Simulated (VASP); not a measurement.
# CsI (Pm-3m) in VASP: a series of runs

The runs below take CsI through elastic constants, with PBEsol.

All numbers are computed with VASP 6.6.1; they aren't measurements. Logs are shortened: lines on timing, memory, paths and dates and some standing lists are left out, and cuts for length are marked.

## (1) The cell of the first run

The structure is cubic, space group Pm-3m (No. 221). The conventional cell has a = 3.857 Å, b = 3.857 Å, c = 3.857 Å, α = 90.00°, β = 90.00°, γ = 90.00°. Cs (site symmetry m-3m) has 8 I at 3.34 Å and 6 Cs at 3.86 Å within 4.4 Å. Within 4.4 Å of I (site symmetry m-3m) lie 8 Cs at 3.34 Å and 6 I at 3.86 Å.

## (2) Elastic constants, PBEsol

INCAR

```
SYSTEM = CsI
ALGO = Normal ; EDIFF = 1E-8
ENCUT = 500 ; GGA = PS
GGA_COMPAT = .False. ; IBRION = 6
ISIF = 3 ; ISMEAR = 0
LASPH = .True. ; LCHARG = .False.
LREAL = .False. ; LWAVE = .False.
NBANDS = 15 ; NELM = 120
NFREE = 2 ; NSW = 1
POTIM = 0.015 ; PREC = Accurate
SIGMA = 0.01
```

KPOINTS

```
k-points
0
Gamma
  6 6 6
  0 0 0
```

POSCAR

```
CsI
1.0
    3.8570040818      0.0000000000      0.0000000000
    0.0000000000      3.8570040818      0.0000000000
    0.0000000000      0.0000000000      3.8570040818
Cs I
1 1
Direct
    0.0000000000      0.0000000000      0.0000000000
    0.5000000000      0.5000000000      0.5000000000
```

Potentials or basis: VASP PAW PBE potentials, release 64 (Cs_sv, I).

Started as:

```sh
$ cat potpaw_PBE.64/Cs_sv/POTCAR potpaw_PBE.64/I/POTCAR > POTCAR
$ mpirun -np 1 vasp_std > vasp.out
```

OUTCAR:

```text
SYSTEM = CsI
   EDIFF = 1E-8
   ENCUT = 500
   GGA = PS
   IBRION = 6
   ISIF = 3
   ISMEAR = 0
   LASPH = .True.
   LREAL = .False.
   NELM = 120
   NFREE = 2
   NSW = 1
   POTIM = 0.015
   PREC = Accurate

 ion  position               nearest neighbor table
   1  0.000  0.000  0.000-   2 3.34   2 3.34   2 3.34   2 3.34   2 3.34   2 3.34   2 3.34   2 3.34

   2  0.500  0.500  0.500-   1 3.34   1 3.34   1 3.34   1 3.34   1 3.34   1 3.34   1 3.34   1 3.34

  LATTYP: Found a simple cubic cell.
 ALAT       =     3.8570040818

  Lattice vectors:

 A1 = (   3.8570040818,   0.0000000000,   0.0000000000)
 A2 = (   0.0000000000,   3.8570040818,   0.0000000000)
 A3 = (   0.0000000000,   0.0000000000,   3.8570040818)

Analysis of symmetry for initial positions (statically):
=====================================================================
 Subroutine PRICEL returns:
 Original cell was already a primitive cell.

 Routine SETGRP: Setting up the symmetry group for a
 simple cubic supercell.

 Subroutine GETGRP returns: Found 48 space group operations
 (whereof 48 operations were pure point group operations)
 out of a pool of 48 trial point group operations.

The static configuration has the point symmetry O_h .

Analysis of symmetry for dynamics (positions and initial velocities):
=====================================================================
 Subroutine PRICEL returns:
 Original cell was already a primitive cell.

 Routine SETGRP: Setting up the symmetry group for a
 simple cubic supercell.

 Subroutine GETGRP returns: Found 48 space group operations
 (whereof 48 operations were pure point group operations)
 out of a pool of 48 trial point group operations.

The dynamic configuration has the point symmetry O_h .

 Subroutine INISYM returns: Found 48 space group operations
 (whereof 48 operations are pure point group operations),
[... 760 lines left out ...]
      6       3.5177      2.00000
      7       4.6696      2.00000
      8       4.7804      2.00000
      9       8.4216      0.00000
     10       9.3368      0.00000
     11      11.6807      0.00000
     12      12.3604      0.00000
     13      14.1715      0.00000
     14      14.8760      0.00000
     15      15.5335      0.00000

 [... further k-points ...]

------------------------ aborting loop because EDIFF is reached ----------------------------------------

  FORCE on cell =-STRESS in cart. coord.  units (eV):
  Direction    XX          YY          ZZ          XY          YZ          ZX
  --------------------------------------------------------------------------------------
  -------------------------------------------------------------------------------------
  Total        7.3377062      7.3405188      7.3405188      0.0000000      0.0000000      0.0000000
  in kB      204.8899263    204.9684632    204.9684632      0.0000000      0.0000000      0.0000000
  external PRESSURE =     204.9422842 kB  Pullay stress =       0.0000000 kB
[... 17 lines left out ...]
  FREE ENERGIE OF THE ION-ELECTRON SYSTEM (eV)
  ---------------------------------------------------
  free  energy   TOTEN  =        -4.3985763850 eV

  energy  without entropy=       -4.3985763850  energy(sigma->0) =       -4.39857638

 INTERNAL STRAIN TENSORS FROM STRAINED CELLS
 ============================================

 INTERNAL STRAIN TENSOR FOR ION    1 for displacements in x,y,z  (eV/Angst):
          X           Y           Z          XY          YZ          ZX
  --------------------------------------------------------------------------------
  x     0.00000     0.00000     0.00000     0.00000     0.00000    -0.00000
  y     0.00000     0.00000     0.00000    -0.00000     0.00000     0.00000
  z     0.00000     0.00000     0.00000     0.00000     0.00000     0.00000

 INTERNAL STRAIN TENSORS FROM DISPLACED ATOMS
 ============================================

 INTERNAL STRAIN TENSOR FOR ION    1 for displacements in x,y,z  (eV/Angst):
          X           Y           Z          XY          YZ          ZX
  --------------------------------------------------------------------------------
  x     0.00000     0.00000     0.00000     0.00000     0.00000     0.00000
  y     0.00000     0.00000     0.00000     0.00000     0.00000     0.00000
  z     0.00000     0.00000     0.00000     0.00000     0.00000     0.00000

 INTERNAL STRAIN TENSOR FOR ION    2 for displacements in x,y,z  (eV/Angst):
          X           Y           Z          XY          YZ          ZX
  --------------------------------------------------------------------------------
  x     0.00000     0.00000     0.00000     0.00000     0.00000     0.00000
  y     0.00000     0.00000     0.00000     0.00000     0.00000     0.00000
  z     0.00000     0.00000     0.00000     0.00000     0.00000     0.00000

 Eigenvectors and eigenvalues of the dynamical matrix
 ----------------------------------------------------

   1 f  =    4.644650 THz    29.183199 2PiTHz  154.928858 cm-1    19.208722 meV
             X         Y         Z           dx          dy          dz
      0.000000  0.000000  0.000000    -0.698761    0.000000   -0.000000
      1.928502  1.928502  1.928502     0.715355   -0.000000   -0.000000
[... 21 lines left out ...]
   6 f/i=    0.000900 THz     0.005658 2PiTHz    0.030037 cm-1     0.003724 meV
             X         Y         Z           dx          dy          dz
      0.000000  0.000000  0.000000     0.714996    0.006797   -0.021641
      1.928502  1.928502  1.928502     0.698409    0.006639   -0.021139

--------------------------------------------------------------------------------------------------------

 ELASTIC MODULI CONTR FROM IONIC RELAXATION (kBar)
 Direction    XX          YY          ZZ          XY          YZ          ZX
 --------------------------------------------------------------------------------
 XX           0.0000      0.0000      0.0000      0.0000      0.0000      0.0000
 YY           0.0000      0.0000      0.0000      0.0000      0.0000      0.0000
 ZZ           0.0000      0.0000      0.0000      0.0000      0.0000      0.0000
 XY           0.0000      0.0000      0.0000      0.0000      0.0000      0.0000
 YZ           0.0000      0.0000      0.0000      0.0000      0.0000      0.0000
 ZX           0.0000      0.0000      0.0000      0.0000      0.0000      0.0000
 --------------------------------------------------------------------------------

 TOTAL ELASTIC MODULI (kBar)
 Direction    XX          YY          ZZ          XY          YZ          ZX
 --------------------------------------------------------------------------------
 XX         894.2026    671.8102    671.8102      0.0000     -0.0000     -0.0000
 YY         671.8102    894.2026    671.8102      0.0000      0.0000     -0.0000
 ZZ         671.8102    671.8102    894.2026      0.0000     -0.0000     -0.0000
 XY           0.0000      0.0000      0.0000    709.6255      0.0000      0.0000
 YZ          -0.0000      0.0000     -0.0000      0.0000    709.6255      0.0000
 ZX          -0.0000     -0.0000     -0.0000      0.0000      0.0000    709.6255
 --------------------------------------------------------------------------------
```

Run time: 4.5 min. Hardware: 1 thread of Oxide Virtual Turin-like, shared host; peak memory 0.22 GiB.

Results:

```yaml
Elastic_constants_C11_C12_C44: 110, 88, 71 GPa
Voigt_bulk_modulus: 95 GPa
Highest_phonon_frequency_at_Γ_LO-TO_splitting_left_out: 155 cm⁻¹
```

Phonon frequencies in cm⁻¹ (negative: imaginary):
| q point | frequencies |
| --- | --- |
| (0.000, 0.000, 0.000) | 0 0 0 155 155 155 |

Elastic tensor in Voigt notation (GPa, in the Cartesian axes of the cell as first typed):
```
110  88  88   0   0   0
 88 110  88   0   0   0
 88  88 110   0   0   0
  0   0   0  71   0   0
  0   0   0   0  71   0
  0   0   0   0   0  71
```

Clamped-ion elastic tensor (GPa):
```
110  88  88   0   0   0
 88 110  88   0   0   0
 88  88 110   0   0   0
  0   0   0  71   0   0
  0   0   0   0  71   0
  0   0   0   0   0  71
```

On the elastic constants: the cell is under a pressure of 20.5 GPa, the mean of the first three numbers on OUTCAR's first "in kB" line. That line isn't among those quoted here. With IBRION = 6, VASP's tables follow a convention in which the nine constants of the upper-left block (C11, C12, …, C33) lack the cell's pressure, while stability, moduli and sound speeds follow from the slopes of stress against strain, which include it. So 20.5 GPa was added to those nine, and the others, such as C44, are unchanged. That makes C11 110 GPa in place of 89, and the Voigt bulk modulus 95 GPa in place of 75. The table in the OUTCAR excerpt is as VASP printed it.

Caveat: the cell is under stress, which shifts elastic constants; the PAW data sets were made with another functional, which shifts forces and pressure a little; spin-orbit coupling is left out, which moves the levels of the heavy elements.

## (3) Elastic constants, PBEsol

This run uses another cell than the first one, of 45.66 Å³/atom.

INCAR

```
ALGO = Normal
EDIFF = 1E-8
ENCUT = 500
GGA = PS
GGA_COMPAT = False
IBRION = 6
ISIF = 3
ISMEAR = 0
LASPH = True
LCHARG = False
LREAL = False
LWAVE = False
NBANDS = 15
NELM = 120
NFREE = 2
NSW = 1
POTIM = 0.015
PREC = Accurate
SIGMA = 0.01
```

KPOINTS

```
k-points
0
Gamma
  6 6 6
```

POSCAR

```
CsI
1.0
    4.5031935822      0.0000000000      0.0000000000
    0.0000000000      4.5031935822      0.0000000000
    0.0000000000      0.0000000000      4.5031935822
Cs I
1 1
Direct
    0.0000000000      0.0000000000      0.0000000000
    0.5000000000      0.5000000000      0.5000000000
```

Potentials or basis: VASP PAW PBE potentials, release 64 (Cs_sv, I).

Started as:

```sh
$ cat potpaw_PBE.64/Cs_sv/POTCAR potpaw_PBE.64/I/POTCAR > POTCAR
$ mpirun -np 1 vasp_std > vasp.out
```

OUTCAR:

```text
EDIFF = 1E-8
   ENCUT = 500
   GGA = PS
   IBRION = 6
   ISIF = 3
   ISMEAR = 0
   LASPH = True
   LREAL = False
   NELM = 120
   NFREE = 2
   NSW = 1
   POTIM = 0.015
   PREC = Accurate

 ion  position               nearest neighbor table
   1  0.000  0.000  0.000-
   2  0.500  0.500  0.500-

  LATTYP: Found a simple cubic cell.
 ALAT       =     4.5031935822

  Lattice vectors:

 A1 = (   4.5031935822,   0.0000000000,   0.0000000000)
 A2 = (   0.0000000000,   4.5031935822,   0.0000000000)
 A3 = (   0.0000000000,   0.0000000000,   4.5031935822)

Analysis of symmetry for initial positions (statically):
[... 850 lines left out ...]
  --------------------------------------------------------------------------------
  x     0.00000     0.00000     0.00000     0.00000     0.00000     0.00000
  y     0.00000     0.00000     0.00000     0.00000     0.00000     0.00000
  z     0.00000     0.00000     0.00000     0.00000     0.00000     0.00000

 INTERNAL STRAIN TENSOR FOR ION    2 for displacements in x,y,z  (eV/Angst):
          X           Y           Z          XY          YZ          ZX
  --------------------------------------------------------------------------------
  x     0.00000     0.00000     0.00000     0.00000     0.00000     0.00000
  y     0.00000     0.00000     0.00000     0.00000     0.00000     0.00000
  z     0.00000     0.00000     0.00000     0.00000     0.00000     0.00000

 Eigenvectors and eigenvalues of the dynamical matrix
 ----------------------------------------------------

   1 f  =    1.779259 THz    11.179414 2PiTHz   59.349692 cm-1     7.358421 meV
             X         Y         Z           dx          dy          dz
      0.000000  0.000000  0.000000    -0.000000    0.697671    0.000000
      2.251597  2.251597  2.251597    -0.000000   -0.716418    0.000000
[... 21 lines left out ...]
   6 f/i=    0.003053 THz     0.019183 2PiTHz    0.101841 cm-1     0.012627 meV
             X         Y         Z           dx          dy          dz
      0.000000  0.000000  0.000000     0.716418    0.000000    0.000000
      2.251597  2.251597  2.251597     0.697671    0.000000    0.000000

--------------------------------------------------------------------------------------------------------

 ELASTIC MODULI CONTR FROM IONIC RELAXATION (kBar)
 Direction    XX          YY          ZZ          XY          YZ          ZX
 --------------------------------------------------------------------------------
 XX           0.0000      0.0000      0.0000      0.0000      0.0000      0.0000
 YY           0.0000      0.0000      0.0000      0.0000      0.0000      0.0000
 ZZ           0.0000      0.0000      0.0000      0.0000      0.0000      0.0000
 XY           0.0000      0.0000      0.0000      0.0000      0.0000      0.0000
 YZ           0.0000      0.0000      0.0000      0.0000      0.0000      0.0000
 ZX           0.0000      0.0000      0.0000      0.0000      0.0000      0.0000
 --------------------------------------------------------------------------------

 TOTAL ELASTIC MODULI (kBar)
 Direction    XX          YY          ZZ          XY          YZ          ZX
 --------------------------------------------------------------------------------
 XX         253.1274     70.7235     70.7235     -0.0000     -0.0000     -0.0000
 YY          70.7235    253.1274     70.7235     -0.0000     -0.0000      0.0000
 ZZ          70.7235     70.7235    253.1274      0.0000     -0.0000      0.0000
 XY          -0.0000     -0.0000      0.0000     75.0095      0.0000      0.0000
 YZ          -0.0000     -0.0000     -0.0000      0.0000     75.0095      0.0000
 ZX          -0.0000      0.0000      0.0000      0.0000      0.0000     75.0095
 --------------------------------------------------------------------------------
```

OSZICAR:

```text
N       E                     dE             d eps       ncg     rms          rms(c)
DAV:   1     0.830681382806E+02    0.83068E+02   -0.61438E+03   600   0.864E+02
DAV:   2     0.108372500812E+01   -0.81984E+02   -0.75769E+02   859   0.137E+02
DAV:   3    -0.581273326796E+01   -0.68965E+01   -0.68722E+01   761   0.444E+01
[... 217 lines left out ...]
DAV:   4    -0.577436859369E+01    0.94442E-05   -0.58303E-05  1550   0.398E-02    0.102E-02
DAV:   5    -0.577437003237E+01   -0.14387E-05   -0.98403E-06  1403   0.124E-02    0.462E-03
DAV:   6    -0.577437027445E+01   -0.24208E-06   -0.70641E-07  1508   0.523E-03    0.209E-03
DAV:   7    -0.577437035621E+01   -0.81761E-07   -0.19836E-07  1494   0.244E-03    0.946E-04
DAV:   8    -0.577437036452E+01   -0.83077E-08   -0.14315E-08  1466   0.674E-04
  17 F= -.57743704E+01 E0= -.57743704E+01  d E =-.154266E-18
```

It took 8.7 min on 1 thread of Oxide Virtual Turin-like, shared host; peak memory 0.3 GiB.

What came out:

- Elastic constants C11, C12, C44: 25, 7, 8 GPa
- Voigt bulk modulus: 13 GPa
- Highest phonon frequency at Γ, LO-TO splitting left out: 59 cm⁻¹

Phonon frequencies in cm⁻¹ (negative: imaginary):
```csv
q point,frequencies
"(0.000, 0.000, 0.000)",0 0 0 59 59 59
```

Elastic tensor in Voigt notation (GPa, in the Cartesian axes of the cell as first typed):
```
25  7  7  0  0  0
 7 25  7  0  0  0
 7  7 25  0  0  0
 0  0  0  8  0  0
 0  0  0  0  8  0
 0  0  0  0  0  8
```

Clamped-ion elastic tensor (GPa):
```
25  7  7  0  0  0
 7 25  7  0  0  0
 7  7 25  0  0  0
 0  0  0  8  0  0
 0  0  0  0  8  0
 0  0  0  0  0  8
```

On the elastic constants: here the cell is under a pressure of 0.08 GPa, so 0.08 GPa was added to the nine constants of the upper-left block (C11, C12, …, C33). The table in the OUTCAR excerpt is as VASP printed it.

Caveat: the PAW data sets were made with another functional, which shifts forces and pressure a little; spin-orbit coupling is left out, which moves the levels of the heavy elements.
